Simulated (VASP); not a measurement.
**AlN: single point with PBE**

**Experimental background.**

“Structural and optical properties of self-assembled AlN nanowires grown on SiO2/Si substrates by molecular beam epitaxy”, 2024, arxiv:2402.00216 quotes, for a bulk crystal of AlN at 0 K: band gap 6.0343 eV (an exciton energy, a little under the gap).

The system is AlN.

```
CELL_PARAMETERS angstrom
3.12954 0.00000 0.00000
-1.56477 2.71026 0.00000
0.00000 0.00000 5.01822
ATOMIC_POSITIONS crystal
Al 0.33333 0.66667 0.99926
Al 0.66667 0.33333 0.49926
N 0.33333 0.66667 0.38074
N 0.66667 0.33333 0.88074
```

- Program: VASP 6.6.1
- Task: single point
- Functional: PBE
- Potentials or basis: VASP PAW PBE potentials, release 64 (Al, N)
- Cutoff: 600 eV
- k mesh: 9 × 9 × 6
- Occupations: gaussian, width 0.02 eV
- Spin: no spin polarisation

| Quantity | Value |
| --- | --- |
| Pressure | -0.3 GPa |
| Band gap on the k mesh | 4.05 eV |

Levels at points of the mesh, in eV from the valence-band top:
```
           k point  band 4  band 5  band 6  band 7  band 8  band 9  band 10  band 11  band 12  band 13
(0.00, 0.00, 0.00)   -0.84   -0.84   -0.20   -0.20    0.00    4.05     6.52    10.46    11.03    11.03
(0.00, 0.00, 0.50)   -3.30   -0.53   -0.53   -0.53   -0.53    6.32     6.32    10.17    10.17    11.35
```

It took 37 s on 1 thread of Intel Xeon 8481C, with other jobs on the host, peak memory 0.19 GiB.

A measured gap of AlN is 6.0343 eV (an exciton energy, a little under the gap; 0 K; quoted in “Structural and optical properties of self-assembled AlN nanowires grown on SiO2/Si substrates by molecular beam epitaxy”, 2024, arxiv:2402.00216); the calculated 4.05 eV misses it by -1.99 eV. 2 values of this kind are on record (6.034 to 6.0343 eV); this one was drawn at random. The value is that of PBE, without temperature or zero-point motion. Semilocal functionals fall short of measured gaps as a rule.
